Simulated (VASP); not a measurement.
# ZnS (Cm) in VASP: single point with r2SCAN

Aim: the single point of ZnS with r2SCAN.

Program: VASP 6.6.1. These are calculated values, not measurements. Logs are shortened: lines on timing, memory, paths and dates and some standing lists are left out, and cuts for length are marked.

### Step 1. The cell of the first run

The structure is monoclinic, space group Cm (No. 8). Conventional cell: a = 6.597 Å, b = 3.809 Å, c = 12.895 Å, α = 90.00°, β = 104.82°, γ = 90.00°. Zn (site symmetry m) has 4 S at 2.33 Å within 3.1 Å. Zn (site symmetry m) has 4 S at 2.33 Å within 3.1 Å. Zn (site symmetry m) has 5 S at 2.33 to 3.02 Å within 3.1 Å. Zn (site symmetry m) has 4 S at 2.33 to 2.34 Å within 3.1 Å. S (site symmetry m) has 4 Zn at 2.33 Å within 3.1 Å. Within 3.1 Å of S (site symmetry m) lie 4 Zn at 2.33 Å. Within 3.1 Å of S (site symmetry m) lie 5 Zn at 2.33 to 3.02 Å. Within 3.1 Å of S (site symmetry m) lie 4 Zn at 2.33 to 2.34 Å.

### Step 2. Single point, r2SCAN (the part above a cut slid along it)

The input, POSCAR:

```
ZnS
1.0
   -3.8087369231      0.0000000000      0.0000000000
   -1.9043684615     -3.2984629317      0.0000000000
   -2.8565526923     -1.6492314659     12.4664651483
Zn S
4 4
Direct
    0.6718678037      0.6718678037      0.6562643926
   -0.0781321963     -0.0781321963      0.1562643926
   -0.1197769752     -0.1197769752      0.9062206171
    0.4635563581      0.4635563581      0.4062206171
   -0.4216930719      0.5783069281      0.8433861439
   -0.1716930719     -0.1716930719      0.3433861439
    0.2864689101      0.2864689101      0.0937288464
    0.3698022435      0.3698022435      0.5937288464
```

The input, INCAR.step1:

```
SYSTEM = ZnS
PREC = Accurate
ENCUT = 520
ISMEAR = 0
SIGMA = 0.05
LREAL = .False.
LASPH = .True.
NELM = 60
NBANDS = 46
GGA = PE
ALGO = Normal
EDIFF = 1E-4
LWAVE = .True.
LCHARG = .False.
```

The input, INCAR.step2:

```
SYSTEM = ZnS
PREC = Accurate
ENCUT = 520
EDIFF = 1E-6
ISMEAR = 0
SIGMA = 0.05
LREAL = .False.
LASPH = .True.
NELM = 60
ALGO = Normal
ISIF = 2
LWAVE = .False.
LCHARG = .False.
METAGGA = R2SCAN
LMIXTAU = .True.
NBANDS = 46
ISTART = 1
```

The input, KPOINTS:

```
regular mesh
0
Gamma
  7 7 2
  0 0 0
```

Potentials or basis: VASP PAW PBE potentials, release 64 (Zn, S).

Started as:

```
cat potpaw_PBE.64/Zn/POTCAR potpaw_PBE.64/S/POTCAR > POTCAR
cp INCAR.step1 INCAR
mpirun -np 1 vasp_std > vasp.out
cp INCAR.step2 INCAR
mpirun -np 1 vasp_std > vasp.out
```

OUTCAR:

```text
SYSTEM = ZnS
   PREC = Accurate
   ENCUT = 520
   EDIFF = 1E-6
   ISMEAR = 0
   LREAL = .False.
   LASPH = .True.
   NELM = 60
   ISIF = 2
   METAGGA = R2SCAN
   ISTART = 1

 ion  position               nearest neighbor table
   1  0.672  0.672  0.656-   5 2.33   8 2.33   8 2.33   8 2.33
   2  0.922  0.922  0.156-   6 2.33   7 2.33   7 2.33   7 2.33
   3  0.880  0.880  0.906-   5 2.33   5 2.33   5 2.33
   4  0.464  0.464  0.406-   6 2.33   6 2.33   6 2.33   8 2.34
   5  0.578  0.578  0.843-   1 2.33   3 2.33   3 2.33   3 2.33
   6  0.828  0.828  0.343-   2 2.33   4 2.33   4 2.33   4 2.33
   7  0.286  0.286  0.094-   2 2.33   2 2.33   2 2.33
   8  0.370  0.370  0.594-   1 2.33   1 2.33   1 2.33   4 2.34

  LATTYP: Found a face centered orthorhombic cell.
 ALAT       =     3.8087369231
 B/A-ratio  =     1.7320508076
 C/A-ratio  =     6.5462463804

  Lattice vectors:

 A1 = (  -2.8565526923,  -1.6492314659,  12.4664651483)
 A2 = (  -0.9521842308,   1.6492314658,  12.4664651483)
 A3 = (  -3.8087369231,   0.0000000000,   0.0000000000)

Analysis of symmetry for initial positions (statically):
=====================================================================
 Subroutine PRICEL returns:
 Original cell was already a primitive cell.

 Routine SETGRP: Setting up the symmetry group for a
 face centered orthorhombic supercell.

 Subroutine GETGRP returns: Found  2 space group operations
 (whereof  2 operations were pure point group operations)
 out of a pool of  8 trial point group operations.

The static configuration has the point symmetry C_1h.

Analysis of symmetry for dynamics (positions and initial velocities):
=====================================================================
 Subroutine PRICEL returns:
 Original cell was already a primitive cell.

 Routine SETGRP: Setting up the symmetry group for a
 face centered orthorhombic supercell.

 Subroutine GETGRP returns: Found  2 space group operations
 (whereof  2 operations were pure point group operations)
 out of a pool of  8 trial point group operations.

The dynamic configuration has the point symmetry C_1h.

 Subroutine INISYM returns: Found  2 space group operations
 (whereof  2 operations are pure point group operations),
 and found     1 'primitive' translations

----------------------------------------------------------------------------------------

                                     Primitive cell

[... 130 lines left out ...]
   ISIF   =      2    stress and relaxation
   ISYM   =      2    0-nonsym 1-usesym 2-fastsym
   POTIM  = 0.5000    time-step for ionic-motion
   TEBEG  =    0.0;   TEEND  =   0.0 temperature during run
   PSTRESS=    0.0 pullay stress
   NELECT =      72.0000    total number of electrons
   NUPDOWN=      -1.0000    fix difference up-down
   EMIN   =  10.00;   EMAX   =-10.00  energy-range for DOS
   EFERMI =   0.00;   METHOD = LEGACY
   ISMEAR =     0;   SIGMA  =   0.05  broadening in eV -4-tet -1-fermi 0-gaus
   EFERMI_NEDOS =   21; number of points for ismear=-14 and -15
   IALGO  =     38    algorithm
   IMIX   =      4    mixing-type and parameters
     AMIX     =   0.40;   BMIX     =  1.00
     AMIX_MAG =   1.60;   BMIX_MAG =  1.00
  volume/ion in A,a.u.               =      19.58       132.11
  Fermi-wavevector in a.u.,A,eV,Ry     =   1.263495  2.387660 21.720624  1.596421
  Thomas-Fermi vector in A             =   2.396849
   LORBIT       =      0    0 simple, 1 ext, 2 COOP (PROOUT), +10 PAW based schemes
   METAGGA = R2SCAN    functional components
   LHFCALC =     F    Hartree Fock is set to
   AEXX    =    0.0000 exact exchange contribution
   IVDW    =     0    specifies the selected vdW correction
   LEPSILON=     F    determine dielectric tensor
   LRPA    =     F    only Hartree local field effects (RPA)
 non-spin polarized calculation
 Gauss-broadening in eV      SIGMA  =   0.05
  energy-cutoff  :      520.00
  volume of cell :      156.62
 maximum number of plane-waves:      4236
   NGX = 15   NGY = 15   NGZ = 47

 number of electron      71.9999960 magnetization

 Free energy of the ion-electron system (eV)
  ---------------------------------------------------
  ext. energy  EPLUGINS =         0.00000000
  ---------------------------------------------------
  free energy    TOTEN  =       -74.67426273 eV

  energy without entropy =      -74.67426273  energy(sigma->0) =      -74.67426273

 E-fermi :   2.4224     XC(G=0): -10.3446

 val. band max:        2.1628083108   @ k =   0.0000   0.0000   0.0000
 cond. band min:       4.1728638767   @ k =   0.0000   0.0000   0.0000
 fundamental gap:      2.0100555658
 Fermi energy:         2.4224223411

 k-point     1 :       0.0000    0.0000    0.0000
  band No.  band energies     occupation
      1     -11.9464      2.00000
      2     -11.4492      2.00000
      3     -11.1545      2.00000
      4     -10.5960      2.00000
      5      -5.0425      2.00000
      6      -5.0296      2.00000
[... 1165 lines left out ...]
     45       9.2021      0.00000
     46      10.0777      0.00000

 [... further k-points ...]

------------------------ aborting loop because EDIFF is reached ----------------------------------------

  FORCE on cell =-STRESS in cart. coord.  units (eV):
  Direction    XX          YY          ZZ          XY          YZ          ZX
  --------------------------------------------------------------------------------------
  -------------------------------------------------------------------------------------
  Total       -0.7340809     -1.5997053      0.7863515      0.7496527      0.5047910      0.8743531
  in kB       -7.5096308    -16.3649485      8.0443579      7.6689301      5.1640009      8.9446120
  external PRESSURE =      -5.2767405 kB  Pullay stress =       0.0000000 kB

 VOLUME and BASIS-vectors are now :
 -----------------------------------------------------------------------------
  energy-cutoff  :      520.00
  volume of cell :      156.62
      direct lattice vectors                 reciprocal lattice vectors
    -3.808736923  0.000000000  0.000000000    -0.262554233  0.151585757 -0.040107600
    -1.904368462 -3.298462932  0.000000000     0.000000000 -0.303171514 -0.040107600
    -2.856552692 -1.649231466 12.466465148     0.000000000  0.000000000  0.080215200

 POSITION                                       TOTAL-FORCE (eV/Angst)
 -----------------------------------------------------------------------------------
     -5.71311     -3.29846      8.18130        -0.048541     -0.028025     -0.180254
     -5.71311     -3.29846      1.94806        -0.170401     -0.098381      0.102440
     -7.61747     -4.39795     11.29737         0.092684      0.053511      0.100873
     -3.80874     -2.19898      5.06414        -0.000135     -0.000078     -0.200883
     -5.71311     -3.29846     10.51404        -0.255345     -0.147423      0.071175
     -5.71311     -3.29846      4.28081         0.028512      0.016461      0.217070
     -1.90437     -1.09949      1.16847         0.367639      0.212256     -0.275732
     -3.80874     -2.19898      7.40170        -0.014413     -0.008322      0.165312
 -----------------------------------------------------------------------------------
    total drift:                                0.027983      0.016156     -0.022546

  FREE ENERGIE OF THE ION-ELECTRON SYSTEM (eV)
  ---------------------------------------------------
  free  energy   TOTEN  =       -74.6742627305 eV

  energy  without entropy=      -74.6742627305  energy(sigma->0) =      -74.67426273
```

OSZICAR.step1:

```text
N       E                     dE             d eps       ncg     rms          rms(c)
DAV:   1     0.595497699186E+03    0.59550E+03   -0.32924E+04  2944   0.189E+03
DAV:   2     0.535880603217E+02   -0.54191E+03   -0.52097E+03  2952   0.440E+02
DAV:   3    -0.246846344077E+02   -0.78273E+02   -0.76988E+02  3244   0.153E+02
DAV:   4    -0.284856616873E+02   -0.38010E+01   -0.37853E+01  3550   0.340E+01
DAV:   5    -0.285466224973E+02   -0.60961E-01   -0.60932E-01  3472   0.436E+00    0.140E+01
DAV:   6    -0.266217313553E+02    0.19249E+01   -0.37596E+00  4492   0.431E+01    0.108E+01
DAV:   7    -0.267076382746E+02   -0.85907E-01   -0.46571E+00  3346   0.942E+00    0.404E+00
DAV:   8    -0.266405353435E+02    0.67103E-01   -0.46147E-01  3732   0.688E+00    0.131E+00
DAV:   9    -0.266387634821E+02    0.17719E-02   -0.95667E-02  3792   0.505E+00    0.396E-01
DAV:  10    -0.266396360834E+02   -0.87260E-03   -0.17320E-02  3476   0.196E+00    0.228E-01
DAV:  11    -0.266399980554E+02   -0.36197E-03   -0.24888E-03  3856   0.580E-01    0.123E-01
DAV:  12    -0.266401627719E+02   -0.16472E-03   -0.90982E-04  3656   0.515E-01    0.416E-02
DAV:  13    -0.266401623943E+02    0.37751E-06   -0.17628E-04  2112   0.165E-01
   1 F= -.26640162E+02 E0= -.26640162E+02  d E =-.524624E-11
```

Run time: 5.9 min. Hardware: 1 thread of Intel Xeon 6975P-C (Granite Rapids), shared host; peak memory 0.39 GiB.

What came out:

```yaml
Free_energy: -74.6743 eV
Pressure: -0.5 GPa
Largest_force: 0.506 eV/Å
Band_gap_on_the_k_mesh: 2.01 eV
```

Forces in eV/Å, atoms in the order of the input:
```
Zn  -0.049 -0.028 -0.180
Zn  -0.170 -0.098  0.102
Zn   0.093  0.054  0.101
Zn   0.000  0.000 -0.201
S   -0.255 -0.147  0.071
S    0.029  0.016  0.217
S    0.368  0.212 -0.276
S   -0.014 -0.008  0.165
```

Caveat: the cell differs from its parent crystal (the part above a cut slid along it); the PAW data sets were made with another functional, which shifts forces and pressure a little. A k mesh can miss the band edges.
